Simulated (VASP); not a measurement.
# Hf (Fm-3m) in VASP: further runs, part 2 of 2

VASP 6.6.1. The steps go on from the part before.

### 4 Electric field gradients, PBE

This run uses another cell than the first one, of 22.55 Å³/atom, 1.053 times its volume.

INCAR reads:

```
SYSTEM = Hf
PREC = Accurate
ENCUT = 520
EDIFF = 1E-8
ISMEAR = -1
SIGMA = 0.05
LREAL = .False.
LASPH = .True.
NELM = 60
ALGO = Normal
ISIF = 2
LWAVE = .False.
LCHARG = .False.
GGA = PE
LEFG = .True.
NBANDS = 11
```

KPOINTS reads:

```
Automatic mesh
0
Gamma
  13 13 13
  0 0 0
```

POSCAR reads:

```
Hf
1.0
    0.0000000000      2.2424017025      2.2424017025
    2.2424017025      0.0000000000      2.2424017025
    2.2424017025      2.2424017025      0.0000000000
Hf
1
Direct
    0.0000000000      0.0000000000      0.0000000000
```

Potentials or basis: VASP PAW PBE potentials, release 64 (Hf_pv).

Run with:

```
$ cat potpaw_PBE.64/Hf_pv/POTCAR > POTCAR
$ mpirun -np 1 vasp_std > vasp.out
```

OUTCAR:

```text
SYSTEM = Hf
   PREC = Accurate
   ENCUT = 520
   EDIFF = 1E-8
   ISMEAR = -1
   LREAL = .False.
   LASPH = .True.
   NELM = 60
   ISIF = 2
   GGA = PE

 ion  position               nearest neighbor table
   1  0.000  0.000  0.000-

  LATTYP: Found a face centered cubic cell.
 ALAT       =     4.4848034050

  Lattice vectors:

 A1 = (   0.0000000000,   2.2424017025,   2.2424017025)
 A2 = (   2.2424017025,   0.0000000000,   2.2424017025)
 A3 = (   2.2424017025,   2.2424017025,   0.0000000000)

Analysis of symmetry for initial positions (statically):
=====================================================================
 Subroutine PRICEL returns:
 Original cell was already a primitive cell.

 Routine SETGRP: Setting up the symmetry group for a
 face centered cubic supercell.

 Subroutine GETGRP returns: Found 48 space group operations
[... 9 lines left out ...]

 Routine SETGRP: Setting up the symmetry group for a
 face centered cubic supercell.

 Subroutine GETGRP returns: Found 48 space group operations
[... 11 lines left out ...]
                                     Primitive cell

  volume of cell :      22.5512

  direct lattice vectors                    reciprocal lattice vectors
     0.000000000  2.242401703  2.242401703    -0.222975214  0.222975214  0.222975214
     2.242401703  0.000000000  2.242401703     0.222975214 -0.222975214  0.222975214
     2.242401703  2.242401703  0.000000000     0.222975214  0.222975214 -0.222975214

  length of vectors
     3.171234900  3.171234900  3.171234900     0.386204400  0.386204400  0.386204400

  position of ions in fractional coordinates (direct lattice)
     0.000000000  0.000000000  0.000000000

  ion indices of the primitive-cell ions
   primitive index   ion index
[... 129 lines left out ...]
 k-point     1 :       0.0000    0.0000    0.0000
  band No.  band energies     occupation
      1     -25.3574      2.00000
      2     -25.3574      2.00000
      3     -25.3574      2.00000
      4      -2.4977      2.00000
      5       6.0863      0.00000
      6       6.0863      0.00000
      7       6.0863      0.00000
      8       8.8476      0.00000
      9       8.8476      0.00000
     10      15.9743      0.00000
     11      17.7261      0.00000
[... 309 lines left out ...]
 k-point    24 :       0.4615    0.1538    0.0000
  band No.  band energies     occupation
      1     -26.0480      2.00000
      2     -25.5506      2.00000
      3     -25.5040      2.00000
      4       1.5432      2.00000
      5       4.2180      1.99979
      6       5.3502      0.00000
      7       6.6567      0.00000
      8      10.6219      0.00000
      9      11.0245      0.00000
     10      14.1236      0.00000
     11      17.5658      0.00000

 [... further k-points ...]
[... 5 lines left out ...]
  --------------------------------------------------------------------------------------
  -------------------------------------------------------------------------------------
  Total       -0.0589426     -0.0589426     -0.0589426      0.0000000      0.0000000      0.0000000
  in kB       -4.1876409     -4.1876409     -4.1876409      0.0000000      0.0000000      0.0000000
  external PRESSURE =      -4.1876409 kB  Pullay stress =       0.0000000 kB

 VOLUME and BASIS-vectors are now :
 -----------------------------------------------------------------------------
  energy-cutoff  :      520.00
  volume of cell :       22.55
      direct lattice vectors                 reciprocal lattice vectors
     0.000000000  2.242401703  2.242401703    -0.222975214  0.222975214  0.222975214
     2.242401703  0.000000000  2.242401703     0.222975214 -0.222975214  0.222975214
     2.242401703  2.242401703  0.000000000     0.222975214  0.222975214 -0.222975214

 POSITION                                       TOTAL-FORCE (eV/Angst)
 -----------------------------------------------------------------------------------
      0.00000      0.00000      0.00000         0.000000     -0.000000      0.000000
 -----------------------------------------------------------------------------------
    total drift:                               -0.000000      0.000000     -0.000000

  FREE ENERGIE OF THE ION-ELECTRON SYSTEM (eV)
  ---------------------------------------------------
  free  energy   TOTEN  =        -9.8593416124 eV

  energy  without entropy=       -9.8471804972  energy(sigma->0) =       -9.85326105

 Electric field gradients (V/A^2)
---------------------------------------------------------------------
 ion       V_xx      V_yy      V_zz      V_xy      V_xz      V_yz
---------------------------------------------------------------------
   1      -0.000     0.000    -0.000    -0.000    -0.000    -0.000
---------------------------------------------------------------------

 Electric field gradients after diagonalization (V/A^2)
 (convention: |V_zz| > |V_xx| > |V_yy|)
----------------------------------------------------------------------
 ion       V_xx      V_yy      V_zz     asymmetry (V_yy - V_xx)/ V_zz
----------------------------------------------------------------------
   1       0.000     0.000    -0.001       0.000
----------------------------------------------------------------------

           NMR quadrupolar parameters

 Cq : quadrupolar parameter    Cq=e*Q*V_zz/h
 eta: asymmetry parameters     (V_yy - V_xx)/ V_zz
 Q  : nuclear electric quadrupole moment in mb (millibarn)
----------------------------------------------------------------------
 ion       Cq(MHz)       eta       Q (mb)
----------------------------------------------------------------------
   1      -0.000       0.000       1.000
----------------------------------------------------------------------
```

stdout:

```text
POSCAR found type information on POSCAR Hf
 POSCAR found :  1 types and       1 ions
 scaLAPACK will be used
 LDA part: xc-table for (Slater+PW92), standard interpolation
 POSCAR, INCAR and KPOINTS ok, starting setup
 FFT: planning ... GRIDC
 FFT: planning ... GRID_SOFT
 FFT: planning ... GRID
 WAVECAR not read
 entering main loop
ion   1
```

Wall time 12 s (1 thread of Intel Xeon Platinum 8488C (Sapphire Rapids), shared host); peak memory 0.15 GiB.

Results:

* Free energy: -9.8593 eV
* Pressure: -0.4 GPa
* Band gap on the k mesh: zero (band 5 reaches 6.09 eV, above the bottom of band 6 at 4.14 eV)

Caveat: without QUAD_EFG the Cq values of the log hold for a quadrupole moment of 1 mb, not for the nuclei; spin-orbit coupling is left out, which moves the levels of the heavy elements.

### 5 The runs side by side

| cell | gap on the mesh (eV) | pressure (GPa) |
| --- | --- | --- |
| a = 3.117 Å, angles 60.0°, 1 atom | none | 5.4 |
| a = 3.145 Å, angles 60.0°, 1 atom | none | 2.3 |
| a = 3.171 Å, angles 60.0°, 1 atom | none | -0.4 |

Alike in all rows: task electric field gradients; level PBE; potentials or basis VASP PAW PBE potentials, release 64 (Hf_pv); no spin polarisation; k mesh 13 × 13 × 13; cutoff (eV) 520; smearing fermi-dirac 0.05 eV.

Caveats: spin-orbit coupling is left out, which moves the levels of the heavy elements.

Absolute energies hang on the potentials; compare differences alone.
